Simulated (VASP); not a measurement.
Here is a VASP 6.6.1 calculation.

The input POSCAR:

```
H13O6F
1.0
    6.1745050000      0.0000000000      0.0000000000
    0.0000000000      6.1745050000      0.0000000000
    0.0000000000      0.0000000000      6.1745050000
O H F
6 13 1
Direct
    0.2202767671      1.1231021758      0.5740865057
    0.4518904754      0.3490158320      0.8249082315
    0.4765726159      0.0302372417      0.1767914999
    0.6535908547      0.4332331094      0.2629036660
    0.8351438698      0.6034005965      0.9510721912
    0.2244876310      0.7434280157      0.9870750773
    0.0740626172      1.1225515244      0.5178390818
    0.3210783698      1.0569430262      0.4682156707
    0.3465702919      0.2700135476      0.7306334678
    0.5105348526      0.2346422912      0.9139032198
    0.6165028614      0.0222851872      0.2503844438
    0.4300911571     -0.1255971126      0.2004695113
    0.7542305011      0.5192319060      0.1637216263
    0.5078301823      0.3959831598      0.2517124855
    0.9750903109      0.6628061683      0.9378889482
    0.7407071498      0.5727746597      0.8406665798
    0.2955864478      0.6179442725      0.9061940998
    0.2635514912      0.8835040218      0.9217581004
    0.7632028802      0.2914889534      0.3234429319
    0.8909864030      0.1719813977      0.3496798529
```

Contents of INCAR.step1:

```
PREC = Accurate
ENCUT = 520
ISMEAR = -1
SIGMA = 0.02
LREAL = Auto
LASPH = True
NELM = 80
NBANDS = 44
GGA = PE
ALGO = Normal
EDIFF = 1E-4
LWAVE = True
LCHARG = False
```

INCAR.step2

```
PREC = Accurate
ENCUT = 520
EDIFF = 1E-6
ISMEAR = -1
SIGMA = 0.02
LREAL = Auto
LASPH = True
NELM = 80
ALGO = Normal
ISIF = 2
LWAVE = False
LCHARG = False
METAGGA = R2SCAN
LMIXTAU = True
IVDW = 12
VDW_S6 = 1.0
VDW_S8 = 0.78981345
VDW_A1 = 0.49484001
VDW_A2 = 5.73083694
NBANDS = 44
ISTART = 1
```

KPOINTS

```
Automatic mesh
0
Gamma
  1 1 1
```

Potentials or basis: VASP PAW PBE potentials, release 64 (O, H, F).

The run is started by

```console
$ cat potpaw_PBE.64/O/POTCAR potpaw_PBE.64/H/POTCAR potpaw_PBE.64/F/POTCAR > POTCAR
$ cp INCAR.step1 INCAR
$ mpirun -np 1 vasp_gam > vasp.out
$ cp INCAR.step2 INCAR
$ mpirun -np 1 vasp_gam > vasp.out
```

Estimate the largest force.

3.477 eV/Å.

Estimate the dispersion energy per atom.

-0.014 eV.

Estimate the pressure.

1.1 GPa.

Forces in eV/Å, atoms in the order of the input:
```
O    1.596 -0.948  0.298
O   -0.092  0.444 -0.013
O    0.154 -2.292  1.344
O    1.916  0.719  1.874
O   -0.429 -0.358  3.432
O    0.734 -0.841 -0.941
H   -0.389  0.162 -0.705
H   -1.068  0.670  0.351
H    0.151  0.259 -0.065
H    0.021  0.058  0.296
H    0.342  0.510 -0.339
H   -0.074  1.653 -0.914
H   -1.338  0.046 -1.339
H   -1.679  0.096 -0.968
H    1.569  0.906 -0.800
H   -1.240 -0.548 -2.404
H   -0.276  1.325  0.747
H   -0.148 -0.950 -0.061
H    0.261  0.189  0.006
F   -0.008 -1.101  0.200
```

Caveat: the k points lie up to 1.02 Å⁻¹ apart, too coarse for converged energies, forces and pressures; the atoms stand as in a frame of molecular dynamics; the PAW data sets were made with another functional, which shifts forces and pressure a little.

The r2SCAN+D3(BJ) single point behind this (20 atoms in its input) took 1.9 min of wall time on one MPI rank of Intel Xeon Platinum 8375C (Ice Lake). The host was shared with other jobs.
